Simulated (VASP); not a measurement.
# NiO: single point with r2SCAN

System: NiO, a wire with vacuum.

```xyz
4
Lattice="11.0000 0.0000 0.0000 0.0000 9.3000 0.0000 0.0000 0.0000 3.7696" Properties=species:S:1:pos:R:3 pbc="T T T"
Ni    4.5105    4.6500    0.0000
Ni    6.4895    4.6500    1.8848
O     4.5105    4.6500    1.8848
O     6.4895    4.6500    0.0000
```

```json
{
  "Program": "VASP 6.6.1",
  "Task": "single point",
  "Functional": "r2SCAN",
  "Potentials or basis": "VASP PAW PBE potentials, release 64 (Ni, O)",
  "Cutoff": "520 eV",
  "k mesh": "1 × 1 × 17",
  "Occupations": "gaussian, width 0.05 eV",
  "Spin": "collinear spin, ferromagnetic start",
  "Starting moments": "[1.84, 1.84, 0.5, 0.5] μB",
  "Dipole correction": "no",
  "Further INCAR settings": "ALGO = Normal; EDIFF = 1e-06; NBANDS = 28"
}
```

| Property | Result |
| --- | --- |
| Largest force | 0.101 eV/Å |
| Band gap on the k mesh | 0.38 eV (least direct gap 0.78 eV) |
| Net moment | 4.00 μB per cell |
| Site moments | Ni +1.59; O +0.32 μB |
| Valence electrons inside the program's atomic spheres | Ni 8.94; O 4.99 |

Forces in eV/Å, atoms in the order of the input:
```
Ni   0.058  0.000  0.000
Ni  -0.058  0.000  0.000
O    0.101  0.000  0.000
O   -0.101  0.000  0.000
```

Levels at points of the mesh, in eV from the valence-band top:
Spin up:
| k point | band 14 | band 15 | band 16 | band 17 | band 18 | band 19 | band 20 | band 21 | band 22 | band 23 |
| --- | --- | --- | --- | --- | --- | --- | --- | --- | --- | --- |
| (0.00, 0.00, 0.00) | -2.32 | -2.07 | -1.71 | -1.48 | -1.22 | 2.78 | 4.11 | 5.39 | 5.60 | 5.92 |
Spin down:
| k point | band 10 | band 11 | band 12 | band 13 | band 14 | band 15 | band 16 | band 17 | band 18 | band 19 |
| --- | --- | --- | --- | --- | --- | --- | --- | --- | --- | --- |
| (0.00, 0.00, 0.00) | -1.63 | -1.40 | -1.05 | -0.91 | -0.40 | 0.38 | 0.75 | 1.17 | 2.18 | 3.26 |

Run time: 10 min on 1 thread of Intel(R) Xeon(R) 6975P-C (Granite Rapids), on a shared host, peak memory 0.72 GiB.

Caveat: the PAW data sets were made with another functional, which shifts forces and pressure a little.
